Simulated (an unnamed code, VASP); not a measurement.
## One calculation of TaInS3, two programs

Contents of INCAR:

```
SYSTEM = TaInS3
ALGO = Normal ; EDIFF = 1E-6
ENCUT = 500 ; GGA = PE
GGA_COMPAT = .False. ; ISIF = 2
ISMEAR = 0 ; LASPH = .True.
LCHARG = .False. ; LREAL = .False.
LWAVE = .False. ; NBANDS = 29
NELM = 120 ; PREC = Accurate
SIGMA = 0.05
```

Contents of KPOINTS:

```
k-points
0
Gamma
  4 4 4
  0 0 0
```

Contents of POSCAR:

```
TaInS3
1.0
    4.9600000000      0.0000000000      0.0000000000
    0.0000000000      4.9600000000      0.0000000000
    0.0000000000      0.0000000000      4.9600000000
In Ta S
1 1 3
Direct
    0.0000000000      0.0000000000      0.0000000000
    0.5000000000      0.5000000000      0.5000000000
    0.5000000000      0.5000000000      0.0000000000
    0.5000000000      0.0000000000      0.5000000000
    0.0000000000      0.5000000000      0.5000000000
```

Input for the unnamed code:

```yaml
crystal:
  lattice:
    - [4.96, 0.0, 0.0]
    - [0.0, 4.96, 0.0]
    - [0.0, 0.0, 4.96]
  atoms:
    - { symbol: In, position: [0.0, 0.0, 0.0] }
    - { symbol: Ta, position: [0.5, 0.5, 0.5] }
    - { symbol: S, position: [0.5, 0.5, 0.0] }
    - { symbol: S, position: [0.5, 0.0, 0.5] }
    - { symbol: S, position: [0.0, 0.5, 0.5] }
basis:
  ecutwfc: 420
kpoints:
  mp_grid: { grid: [4, 4, 4] }
hamiltonian:
  xc: pbe
scf:
  occupations: { method: gaussian, width: 0.05 }
output:
  forces: true
  stress: true
  eigenvalues: true
```

Alike in both runs: task single point; functional PBE; k mesh 4 × 4 × 4; occupations gaussian, width 0.05 eV; no spin polarisation.

|  | VASP | unnamed code |
| --- | --- | --- |
| version | VASP 6.6.1 | unnamed code |
| potentials or method | VASP PAW PBE potentials, release 64 (In_d, Ta_pv, S) | scalar-relativistic, plane waves, PAW |
| plane-wave cutoff (eV) | 500 | 420 |
| valence electrons in the cell | 42 | 44 |

```tsv
	VASP	unnamed code	unnamed code less VASP
gap on the k mesh at the Fermi level (eV)	none	none	-
pressure (GPa)	-5.1	-5.1	+0.01
```

A gap of «none» marks a metal or a gap that the smearing closes. The functional is the same, so the differences come from potentials, cutoffs and numerics. VASP's potentials hold 42 valence electrons a cell and the unnamed code's 44, so a difference there can come from the potentials and not from the codes.

Spin-orbit coupling is off throughout.

Cost of the runs:

|  | unnamed code | VASP |
| --- | --- | --- |
| wall time | 2.6 s | not given |
| run on | 1 thread | 1 core |
| processor | not recorded | Intel Xeon 8259CL |
| launch command | `dft run input.yaml --threads 1 --pin off --max-ram 1228MiB --backend cpu --events-out ev --progress --plain --runs-dir out` | `mpirun -np 1 vasp_std > vasp.out` |

Each time is that of a single run on a shared host, so it is rough. A time includes anything else that the run computed. The unnamed code was a development build. These times show the scale of the cost.
